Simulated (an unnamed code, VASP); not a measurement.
# HfMg3: VASP beside the unnamed code

Contents of INCAR:

```
SYSTEM = HfMg3
PREC = Accurate
ENCUT = 520
EDIFF = 1E-7
ISMEAR = 0
SIGMA = 0.05
LREAL = .False.
LASPH = .True.
NELM = 60
ALGO = Fast
ISIF = 2
LWAVE = .False.
LCHARG = .True.
GGA = PE
LELF = .True.
LVHAR = .True.
NBANDS = 16
```

Contents of KPOINTS:

```
regular mesh
0
Gamma
  8 8 8
  0 0 0
```

File POSCAR:

```
HfMg3
1.0
    4.4102861512      0.0422008819     -0.0558870950
    0.0422008819      4.4120671348     -0.0020098701
   -0.0558870950     -0.0020098701      4.4703407066
Hf Mg
1 3
Direct
    0.0012018940     -0.0095994311     -0.0026214405
   -0.0104105617      0.5025271715      0.5077780606
    0.5043704314      0.5077211840     -0.0055794628
    0.5048382363     -0.0006489244      0.5004228427
```

Input for the unnamed code:

```yaml
crystal:
  lattice:
    - [4.4102861512, 0.0422008819, -0.055887095]
    - [0.0422008819, 4.4120671348, -0.0020098701]
    - [-0.055887095, -0.0020098701, 4.4703407066]
  atoms:
    - { symbol: Hf, position: [0.001201894, -0.0095994311, -0.0026214405] }
    - { symbol: Mg, position: [-0.0104105617, 0.5025271715, 0.5077780606] }
    - { symbol: Mg, position: [0.5043704314, 0.507721184, -0.0055794628] }
    - { symbol: Mg, position: [0.5048382363, -0.0006489244, 0.5004228427] }
basis:
  ecutwfc: 420
  ecutrho_ratio: 4
kpoints:
  mp_grid: { grid: [8, 8, 8] }
hamiltonian:
  xc: pbe
scf:
  occupations: { method: gaussian, width: 0.05 }
output:
  forces: true
  stress: true
  eigenvalues: true
```

Change from the starting cell: all atoms moved at random (sigma 0.03 Å), cell strained at random (1 %).

Alike in both runs: task single point; functional PBE; k mesh 8 × 8 × 8; occupations gaussian, width 0.05 eV; no spin polarisation.

|  | VASP | unnamed code |
| --- | --- | --- |
| version | VASP 6.6.1 | unnamed code |
| potentials or method | VASP PAW PBE potentials, release 64 (Hf_pv, Mg), cutoff 520 eV | scalar-relativistic, plane waves, PAW |
| valence electrons in the cell | 16 | 56 |

```tsv
	VASP	unnamed code	unnamed code less VASP
gap on the k mesh at the Fermi level (eV)	none	none	-
pressure (GPa)	0.2	0.4	+0.12
traceless stress, the component that is largest in VASP (GPa)	1.28	1.28	-0.003
rms of the force components (eV/Å)	0.193	0.193	0.0000
```

Atom by atom the forces differ by 0.000 eV/Å (rms over components). A gap of «none» marks a metal or a gap that the smearing closes. VASP's potentials hold 16 valence electrons a cell and the unnamed code's 56, so a difference there can come from the potentials and not from the codes.

Spin-orbit coupling is off throughout.

Time and hardware:

- unnamed code: 26 s of wall time on 2 threads of an Arm Neoverse V2, started by `dft run input.yaml --threads 2 --pin off --max-ram 2662MiB --backend cpu --events-out ev --progress --plain --runs-dir out`.

Each time is that of a single run on a host shared with other jobs, which can slow it. A run may also have computed things that aren't shown. The unnamed code was a development build. These times show the scale of the cost.
